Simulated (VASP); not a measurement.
# Ag in VASP: single point with PBE

Aim: the single point of Ag with PBE.

All numbers are computed with VASP 6.6.1; they aren't measurements. Logs are shortened: lines on timing, memory, paths and dates and some standing lists are left out, and cuts for length are marked.

## (1) The cell of the first run

The cell holds a slab with vacuum, 4 atoms: a = 2.920 Å, b = 2.920 Å, c = 30.148 Å, α = 90.00°, β = 90.00°, γ = 120.00°.

## (2) Single point, PBE

INCAR reads:

```
PREC = Accurate
ENCUT = 400
EDIFF = 1E-6
ISMEAR = 1
SIGMA = 0.1
LREAL = F
LASPH = T
NELM = 120
ALGO = Normal
ISIF = 2
LWAVE = F
LCHARG = F
LDIPOL = T
IDIPOL = 3
DIPOL = 0.5 0.5 0.678
GGA = PE
NBANDS = 30
GGA_COMPAT = F
NELMDL = -8
```

KPOINTS reads:

```
regular mesh
0
Gamma
  15 15 1
```

POSCAR reads:

```
Ag
1.0
    1.4602435473      2.5292160153      0.0000000000
   -2.9204870946      0.0000000000      0.0000000000
    0.0000000000      0.0000000000     30.1478019252
Ag
4
Direct
    0.6666666667      0.3333333333      0.5586606823
    0.3333333333      0.6666666667      0.6385307938
    0.0000000000      0.0000000000      0.7182909185
    0.6666666667      0.3333333333      0.7976627663
```

Potentials or basis: VASP PAW PBE potentials, release 64 (Ag).

The run is started by

```
> cat potpaw_PBE.64/Ag/POTCAR > POTCAR
> mpirun -np 1 vasp_std > vasp.out
```

OUTCAR:

```text
PREC = Accurate
   ENCUT = 400
   EDIFF = 1E-6
   ISMEAR = 1
   LREAL = F
   LASPH = T
   NELM = 120
   ISIF = 2
   GGA = PE
   NELMDL = -8

 ion  position               nearest neighbor table
   1  0.667  0.333  0.559-   2 2.94   2 2.94   2 2.94
   2  0.333  0.667  0.639-   3 2.94   3 2.94   3 2.94   1 2.94   1 2.94   1 2.94
   3  0.000  0.000  0.718-   4 2.93   4 2.93   4 2.93   2 2.94   2 2.94   2 2.94
   4  0.667  0.333  0.798-   3 2.93   3 2.93   3 2.93

  LATTYP: Found a hexagonal cell.
 ALAT       =     2.9204870946
 C/A-ratio  =    10.3228677098

  Lattice vectors:

 A1 = (   1.4602435473,   2.5292160153,   0.0000000000)
 A2 = (  -2.9204870946,   0.0000000000,   0.0000000000)
 A3 = (   0.0000000000,   0.0000000000,  30.1478019252)

Analysis of symmetry for initial positions (statically):
=====================================================================
 Subroutine PRICEL returns:
 Original cell was already a primitive cell.

 Routine SETGRP: Setting up the symmetry group for a
 hexagonal supercell.

 Subroutine GETGRP returns: Found  6 space group operations
 (whereof  6 operations were pure point group operations)
 out of a pool of 24 trial point group operations.

The static configuration has the point symmetry C_3v.

Analysis of symmetry for dynamics (positions and initial velocities):
=====================================================================
 Subroutine PRICEL returns:
 Original cell was already a primitive cell.

 Routine SETGRP: Setting up the symmetry group for a
 hexagonal supercell.

 Subroutine GETGRP returns: Found  6 space group operations
 (whereof  6 operations were pure point group operations)
 out of a pool of 24 trial point group operations.

The dynamic configuration has the point symmetry C_3v.

 Subroutine INISYM returns: Found  6 space group operations
 (whereof  6 operations are pure point group operations),
 and found     1 'primitive' translations

----------------------------------------------------------------------------------------

                                     Primitive cell

  volume of cell :     222.6880

  direct lattice vectors                    reciprocal lattice vectors
     1.460243547  2.529216015  0.000000000     0.000000000  0.395379435  0.000000000
    -2.920487095  0.000000000  0.000000000    -0.342408635  0.197689718  0.000000000
     0.000000000  0.000000000 30.147801925     0.000000000  0.000000000  0.033169914

  length of vectors
     2.920487095  2.920487095 30.147801925     0.395379435  0.395379435  0.033169914

  position of ions in fractional coordinates (direct lattice)
[... 93 lines left out ...]
   PSTRESS=    0.0 pullay stress
   NELECT =      44.0000    total number of electrons
   NUPDOWN=      -1.0000    fix difference up-down
   EMIN   =  10.00;   EMAX   =-10.00  energy-range for DOS
   EFERMI =   0.00;   METHOD = LEGACY
   ISMEAR =     1;   SIGMA  =   0.10  broadening in eV -4-tet -1-fermi 0-gaus
   EFERMI_NEDOS =   21; number of points for ismear=-14 and -15
   IALGO  =     38    algorithm
   IMIX   =      4    mixing-type and parameters
     AMIX     =   0.40;   BMIX     =  1.00
     AMIX_MAG =   1.60;   BMIX_MAG =  1.00
  volume/ion in A,a.u.               =      55.67       375.69
  Fermi-wavevector in a.u.,A,eV,Ry     =   0.953513  1.801879 12.370249  0.909188
  Thomas-Fermi vector in A             =   2.082175
   LORBIT       =      0    0 simple, 1 ext, 2 COOP (PROOUT), +10 PAW based schemes
   GGA     = PE    functional components
   LHFCALC =     F    Hartree Fock is set to
   AEXX    =    0.0000 exact exchange contribution
   IVDW    =     0    specifies the selected vdW correction
   LEPSILON=     F    determine dielectric tensor
   LRPA    =     F    only Hartree local field effects (RPA)
 non-spin polarized calculation
 Methfessel and Paxton  Order N= 1 SIGMA  =   0.10
  energy-cutoff  :      400.00
  volume of cell :      222.69
 maximum number of plane-waves:      4066
 NGX is ok and might be reduce to    20

 dipolmoment           0.000000      0.000000      0.006630 electrons x Angstroem

 number of electron      44.0000007 magnetization

 dipolmoment           0.000000      0.000000     -0.000272 electrons x Angstroem

 Free energy of the ion-electron system (eV)
  ---------------------------------------------------
  ext. energy  EPLUGINS =         0.00000000
  ---------------------------------------------------
  free energy    TOTEN  =       -10.17765820 eV

  energy without entropy =      -10.17394764  energy(sigma->0) =      -10.17642135

 E-fermi :  -0.4803     XC(G=0):  -4.3838

 val. band max:       -0.4981864087   @ k =   0.4000   0.0667   0.0000
 cond. band min:      -0.4749779779   @ k =   0.2000   0.2000   0.0000
 fundamental gap:      0.0232084309
 Fermi energy:        -0.4802947138

 k-point     1 :       0.0000    0.0000    0.0000
  band No.  band energies     occupation
      1      -7.6992      2.00000
      2      -6.8474      2.00000
      3      -6.5474      2.00000
      4      -6.3962      2.00000
      5      -5.2670      2.00000
      6      -5.2143      2.00000
[... 781 lines left out ...]
     29       6.5209      0.00000
     30       7.4766      0.00000

 [... further k-points ...]

------------------------ aborting loop because EDIFF is reached ----------------------------------------

 vacuum level on the upper side and lower side of the slab       (xc-potential included)        -0.013        -0.007

  FORCE on cell =-STRESS in cart. coord.  units (eV):
  Direction    XX          YY          ZZ          XY          YZ          ZX
  --------------------------------------------------------------------------------------
  -------------------------------------------------------------------------------------
  Total       -0.8756851     -0.8756851     -0.4497066      0.0000000      0.0000000      0.0000000
  in kB       -6.3003064     -6.3003064     -3.2355120      0.0000000      0.0000000      0.0000000
  external PRESSURE =      -5.2787083 kB  Pullay stress =       0.0000000 kB

 VOLUME and BASIS-vectors are now :
 -----------------------------------------------------------------------------
  energy-cutoff  :      400.00
  volume of cell :      222.69
      direct lattice vectors                 reciprocal lattice vectors
     1.460243547  2.529216015  0.000000000     0.000000000  0.395379435  0.000000000
    -2.920487095  0.000000000  0.000000000    -0.342408635  0.197689718  0.000000000
     0.000000000  0.000000000 30.147801925     0.000000000  0.000000000  0.033169914

 POSITION                                       TOTAL-FORCE (eV/Angst)
 -----------------------------------------------------------------------------------
      0.00000      1.68614     16.84239        -0.000000     -0.000000      0.064100
     -1.46024      0.84307     19.25030         0.000000      0.000000     -0.045866
      0.00000      0.00000     21.65489        -0.000000     -0.000000      0.007556
      0.00000      1.68614     24.04778         0.000000      0.000000     -0.025790
 -----------------------------------------------------------------------------------
    total drift:                                0.000000     -0.000000      0.000448

  FREE ENERGIE OF THE ION-ELECTRON SYSTEM (eV)
  ---------------------------------------------------
  free  energy   TOTEN  =       -10.1776582030 eV

  energy  without entropy=      -10.1739476433  energy(sigma->0) =      -10.17642135

 vacuum level on the upper side and lower side of the slab         3.963         3.970
```

OSZICAR:

```text
N       E                     dE             d eps       ncg     rms          rms(c)
DAV:   1     0.234396964997E+03    0.23440E+03   -0.16959E+04  1642   0.994E+02
DAV:   2    -0.391746405388E+01   -0.23831E+03   -0.22529E+03  1868   0.238E+02
DAV:   3    -0.109426694492E+02   -0.70252E+01   -0.69489E+01  1788   0.433E+01
[... 17 lines left out ...]
DAV:  21    -0.101776385413E+02   -0.14103E-04   -0.38216E-07  1302   0.254E-03    0.574E-04
DAV:  22    -0.101776512908E+02   -0.12749E-04   -0.29558E-07  1314   0.222E-03    0.418E-04
DAV:  23    -0.101776553634E+02   -0.40726E-05   -0.10262E-07  1250   0.162E-03    0.217E-04
DAV:  24    -0.101776573616E+02   -0.19982E-05   -0.24002E-08  1098   0.886E-04    0.815E-05
DAV:  25    -0.101776582030E+02   -0.84139E-06   -0.13838E-08  1062   0.310E-04
   1 F= -.10177658E+02 E0= -.10176421E+02  d E =-.371056E-02
```

stdout:

```text
POSCAR found type information on POSCAR Ag
 POSCAR found :  1 types and       4 ions
 scaLAPACK will be used
 LDA part: xc-table for (Slater+PW92), standard interpolation
 POSCAR, INCAR and KPOINTS ok, starting setup
 FFT: planning ... GRIDC
 FFT: planning ... GRID_SOFT
 FFT: planning ... GRID
 WAVECAR not read
 entering main loop
```

Wall time 5.7 min (1 thread of Intel Xeon 8481C, shared host); peak memory 0.3 GiB.

Results:

```yaml
Free_energy: -10.1777 eV
Largest_force: 0.064 eV/Å
Band_gap_on_the_k_mesh: zero (bands 22 and 23 overlap by 6.48 eV)
```

Forces in eV/Å, atoms in the order of the input:
```
Ag   0.000  0.000  0.064
Ag   0.000  0.000 -0.046
Ag   0.000  0.000  0.008
Ag   0.000  0.000 -0.026
```

The gap in the log of VASP goes by the Fermi energy; the results here count the filled bands.